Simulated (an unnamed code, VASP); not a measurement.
**Two plane-wave programs on Y4SiGe2**

File POSCAR:

```
Y4SiGe2
1.0
    5.5806661500     -0.0058212000     -0.0142160100
   -2.7953745100      4.8385455300     -0.0065144500
   -2.8114759300      1.5932542300      7.7255868200
Ge Si Y
2 1 4
Direct
    0.4199730000      0.5938410000      0.2429540000
    0.2666420000      0.7328740000      0.7961180000
    0.1422910000      0.8749780000      0.3790110000
    0.8482700000      0.1783670000      0.5188810000
    0.7092310000      0.2814940000      0.1031100000
    0.0042460000      0.9890970000      0.9968200000
    0.5175550000      0.4558670000      0.6213000000
```

The input INCAR.step1:

```
SYSTEM = Y4SiGe2
ALGO = Normal
EDIFF = 1E-4
ENCUT = 520
GGA = PE
ISMEAR = -1
LASPH = .TRUE.
LCHARG = .FALSE.
LREAL = .FALSE.
LWAVE = .TRUE.
NBANDS = 47
NELM = 100
PREC = Accurate
SIGMA = 0.0141
```

File INCAR.step2:

```
SYSTEM = Y4SiGe2
ALGO = Normal
EDIFF = 1E-7
ENCUT = 520
ISIF = 2
ISMEAR = -1
ISTART = 1
LASPH = .TRUE.
LCHARG = .FALSE.
LMIXTAU = .TRUE.
LREAL = .FALSE.
LWAVE = .FALSE.
METAGGA = R2SCAN
NBANDS = 47
NELM = 100
PREC = Accurate
SIGMA = 0.0141
```

File KPOINTS:

```
k-points
0
G
  4 4 3
  0 0 0
```

Input for the unnamed code:

```yaml
crystal:
  lattice:
    - [5.58066615, -0.0058212, -0.01421601]
    - [-2.79537451, 4.83854553, -0.00651445]
    - [-2.81147593, 1.59325423, 7.72558682]
  atoms:
    - { symbol: Ge, position: [0.419973, 0.593841, 0.242954] }
    - { symbol: Ge, position: [0.266642, 0.732874, 0.796118] }
    - { symbol: Si, position: [0.142291, 0.874978, 0.379011] }
    - { symbol: "Y", position: [0.84827, 0.178367, 0.518881] }
    - { symbol: "Y", position: [0.709231, 0.281494, 0.10311] }
    - { symbol: "Y", position: [0.004246, 0.989097, 0.99682] }
    - { symbol: "Y", position: [0.517555, 0.455867, 0.6213] }
kpoints:
  mp_grid: { grid: [4, 4, 3], shift: [0.0, 0.0, 0.0] }
magnetization:
  spin_polarized: false
scf:
  occupations: { method: fermi_dirac, width: 0.0141 }
hamiltonian:
  pseudopotentials: { kind: paw }
  xc: r2scan
basis:
  ecutwfc: 500
output:
  forces: true
  stress: true
  eigenvalues: true
```

Alike in both runs: task single point; functional r2SCAN; k mesh 4 × 4 × 3; occupations fermi-dirac, width 0.0141 eV; no spin polarisation.

|  | VASP | unnamed code |
| --- | --- | --- |
| version | VASP 6.6.1 | unnamed code |
| potentials or method | VASP PAW PBE potentials, release 64 (Ge_d, Si, Y_sv) | PAW plane waves |
| plane-wave cutoff (eV) | 520 | 500 |
| valence electrons in the cell | 76 | 76 |

|  | VASP | unnamed code | unnamed code less VASP |
| --- | --- | --- | --- |
| gap on the k mesh at the Fermi level (eV) | none | none | - |
| pressure (GPa) | -8.2 | -8.2 | 0.00 |
| traceless stress, the component that is largest in VASP (GPa) | 0.79 | 0.77 | -0.023 |
| rms of the force components (eV/Å) | 0.313 | 0.312 | -0.0007 |

VASP's potentials were made for PBE, not for r2SCAN. Atom by atom the forces differ by 0.003 eV/Å (rms over components). A gap of «none» marks a metal or a gap that the smearing closes.

Time and hardware:

- unnamed code: 56 s of wall time on 1 thread of an Intel Xeon Platinum 8259CL (Skylake/Cascade Lake), started by `dft run input.yaml --threads 1 --pin off --max-ram 2560MiB --backend cpu --events-out ev --progress --plain --runs-dir out`.

Each run was timed once on a shared host, so it is rough. A time includes anything else that the run computed. The unnamed code was a development build.
